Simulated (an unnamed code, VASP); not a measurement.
**B in VASP and in the unnamed code**

INCAR

```
SYSTEM = B
PREC = Accurate
ENCUT = 520
EDIFF = 1E-7
ISMEAR = 0
SIGMA = 0.1
LREAL = .False.
LASPH = .True.
NELM = 80
ALGO = Normal
ISIF = 2
LWAVE = .False.
LCHARG = .False.
GGA = PE
NBANDS = 18
```

File KPOINTS:

```
Automatic mesh
0
Gamma
  6 6 4
  0 0 0
```

File POSCAR:

```
B
1.0
    2.3288626769     -1.6956226657      0.0000000000
    2.3288626769      1.6956226657      0.0000000000
   -2.2241836388      0.0000000000      5.2434440183
B
6
Direct
    0.0802202953      0.6419875276      0.0374519011
    0.6419875276      0.0802202953      0.5374519011
    0.2211719326      0.2672998059      0.7254794041
    0.6565673694      0.6327800713      0.2370733759
    0.6327800713      0.6565673694      0.7370733759
    0.2672998059      0.2211719326      0.2254794041
```

Input for the unnamed code:

```yaml
crystal:
  lattice:
    - [2.3288626769, -1.6956226657, 0.0]
    - [2.3288626769, 1.6956226657, 0.0]
    - [-2.2241836388, 0.0, 5.2434440183]
  atoms:
    - { symbol: B, position: [0.0802202953, 0.6419875276, 0.0374519011] }
    - { symbol: B, position: [0.6419875276, 0.0802202953, 0.5374519011] }
    - { symbol: B, position: [0.2211719326, 0.2672998059, 0.7254794041] }
    - { symbol: B, position: [0.6565673694, 0.6327800713, 0.2370733759] }
    - { symbol: B, position: [0.6327800713, 0.6565673694, 0.7370733759] }
    - { symbol: B, position: [0.2672998059, 0.2211719326, 0.2254794041] }
basis:
  ecutwfc: 420
kpoints:
  mp_grid: { grid: [6, 6, 4] }
hamiltonian:
  xc: pbe
scf:
  occupations: { method: gaussian, width: 0.1 }
  lower_state_search: "off"
output:
  forces: true
  stress: true
  eigenvalues: true
```

Change from the starting cell: the structure that the rattled cell fell into.

Alike in both runs: task single point; functional PBE; k mesh 6 × 6 × 4; occupations gaussian, width 0.1 eV; no spin polarisation.

|  | VASP | unnamed code |
| --- | --- | --- |
| version | VASP 6.6.1 | unnamed code |
| potentials or method | VASP PAW PBE potentials, release 64 (B) | scalar-relativistic, plane waves, PAW |
| plane-wave cutoff (eV) | 520 | 420 |
| valence electrons in the cell | 18 | 18 |

|  | VASP | unnamed code | unnamed code less VASP |
| --- | --- | --- | --- |
| gap on the k mesh at the Fermi level (eV) | none | none | - |
| pressure (GPa) | 0.3 | 0.3 | -0.04 |
| traceless stress, the component that is largest in VASP (GPa) | 1.39 | 1.39 | +0.001 |
| rms of the force components (eV/Å) | 0.057 | 0.057 | +0.0002 |

Atom by atom the forces differ by 0.005 eV/Å (rms over components). A gap of «none» marks a metal or a gap that the smearing closes. With one functional, cell and mesh, what is left measures potentials, basis and numerics.

The k mesh is coarse, so the values compare programs but aren't converged.

Run times:

- unnamed code: 4.5 s of wall time on 1 thread of an Arm Neoverse N1, started by `dft run input.yaml --threads 1 --pin off --max-ram 2560MiB --backend cpu --events-out ev --progress --plain --runs-dir out`.

Each time is that of a single run on a host shared with other jobs, which can slow it. A time includes anything else that the run computed. The unnamed code was a development build. These times show the scale of the cost.
